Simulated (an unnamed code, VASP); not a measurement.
One calculation of Ga, two programs

```
Ga
1.0
     2.25535   -3.82240    0.00000
     2.25535    3.82240    0.00000
     0.00000    0.00000    4.42637
Ga
4
Direct
  0.15250 0.84750 0.07850
  0.65250 0.34750 0.42150
  0.84750 0.15250 0.92150
  0.34750 0.65250 0.57850
```

Change from the starting cell: zz strain of -2 %, crystal datasets.

Alike in both runs: task electric field gradients; functional PBEsol; k mesh 9 × 9 × 8; occupations fermi-dirac, width 0.05 eV; no spin polarisation.

|  | VASP | unnamed code |
| --- | --- | --- |
| version | VASP 6.6.1 | unnamed code |
| potentials or method | VASP PAW PBE potentials, release 64 (Ga_d), cutoff 520 eV | all-electron PAW with datasets made for the crystal, scalar-relativistic |

|  | VASP | unnamed code | unnamed code less VASP |
| --- | --- | --- | --- |
| pressure (GPa) | 0.0 | 0.0 | -0.04 |
| traceless stress, the component that is largest in VASP (GPa) | 0.65 | 0.65 | +0.001 |
| rms of the force components (eV/Å) | 0.222 | 0.224 | +0.0025 |
| size of Vzz on the site where it differs most (V/Å²) | 52.5 | 54.9 | +2.45 |

VASP's potentials were made for PBE, not for PBEsol. Atom by atom the forces differ by 0.003 eV/Å (rms over components). The unnamed code ran all-electron here, and VASP with PAW potentials.

How long it took:

|  | VASP | unnamed code |
| --- | --- | --- |
| wall time | not given | 13 s |
| run on | 1 core | 1 thread |
| processor | Intel Xeon Platinum 8488C (Sapphire Rapids) | AMD EPYC 9R45 (Zen 5) |
| launch command | `mpirun -np 1 vasp_std > vasp.out` | `dft run input.yaml --threads 1 --pin off --max-ram 6144MiB --backend cpu --events-out ev --progress --plain --runs-dir out` |

Each time is that of a single run on a shared host, so it is rough. A run may also have computed things that aren't shown. The unnamed code was a development build.
